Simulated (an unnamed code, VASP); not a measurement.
## SiRu in VASP and in the unnamed code

INCAR

```
PREC     = Accurate       # precision mode
ENCUT    = 500            # plane-wave cutoff, eV
EDIFF    = 1E-6           # SCF threshold, eV
ISMEAR   = -1             # smearing method
SIGMA    = 0.05           # smearing width, eV
LREAL    = F              # projectors in reciprocal space
LASPH    = T              # aspherical terms in the spheres
NELM     = 120            # most SCF steps
ALGO     = Normal         # electronic algorithm
ISIF     = 2              # what is computed and relaxed
LWAVE    = F              # write WAVECAR
LCHARG   = F              # write CHGCAR
GGA      = PS             # functional
NBANDS   = 16             # bands
GGA_COMPAT= F
```

File KPOINTS:

```
Automatic mesh
0
Gamma
  9 9 9
```

Contents of POSCAR:

```
SiRu
1.0
    2.9733174935      0.0000000000      0.0000000000
    0.0000000000      2.9733174935      0.0000000000
    0.0000000000      0.0000000000      2.9733174935
Ru Si
1 1
Direct
    0.0000000000      0.0000000000      0.0000000000
    0.5000000000      0.5000000000      0.5000000000
```

Contents of input.yaml:

```yaml
crystal:
  lattice:
    - [2.9733174935, 0.0, 0.0]
    - [0.0, 2.9733174935, 0.0]
    - [0.0, 0.0, 2.9733174935]
  atoms:
    - { symbol: Ru, position: [0.0, 0.0, 0.0] }
    - { symbol: Si, position: [0.5, 0.5, 0.5] }
kpoints:
  mp_grid: { grid: [9, 9, 9] }
scf:
  occupations: { method: fermi_dirac, width: 0.05 }
hamiltonian:
  xc: pbesol
  pseudopotentials: { kind: all_electron, lapw: { basis_error: 0.0005 } }
output:
  forces: true
  stress: true
  eigenvalues: true
```

Change from the starting cell: volume scaled by 1.06.

Alike in both runs: task single point; functional PBEsol; k mesh 9 × 9 × 9; occupations fermi-dirac, width 0.05 eV; no spin polarisation.

|  | VASP | unnamed code |
| --- | --- | --- |
| version | VASP 6.6.1 | unnamed code |
| potentials or method | VASP PAW PBE potentials, release 64 (Ru_pv, Si), cutoff 500 eV | all-electron LAPW, scalar-relativistic |

|  | VASP | unnamed code | unnamed code less VASP |
| --- | --- | --- | --- |
| gap on the k mesh at the Fermi level (eV) | none | none | - |
| pressure (GPa) | -15.2 | -15.4 | -0.13 |

VASP's potentials were made for PBE, not for PBEsol. A gap of «none» marks a metal or a gap that the smearing closes. The unnamed code ran all-electron here, and VASP with PAW potentials.

How long it took:

- unnamed code: 3.6 s of wall time on 1 thread of an Intel Xeon 6975P-C (Granite Rapids), started by `dft run input.yaml --threads 1 --pin off --max-ram 3072MiB --backend cpu --events-out ev --progress --plain --runs-dir out`.

Each run was timed once on a shared host, so it is rough. A run may also have computed things that aren't shown. The unnamed code was a development build.
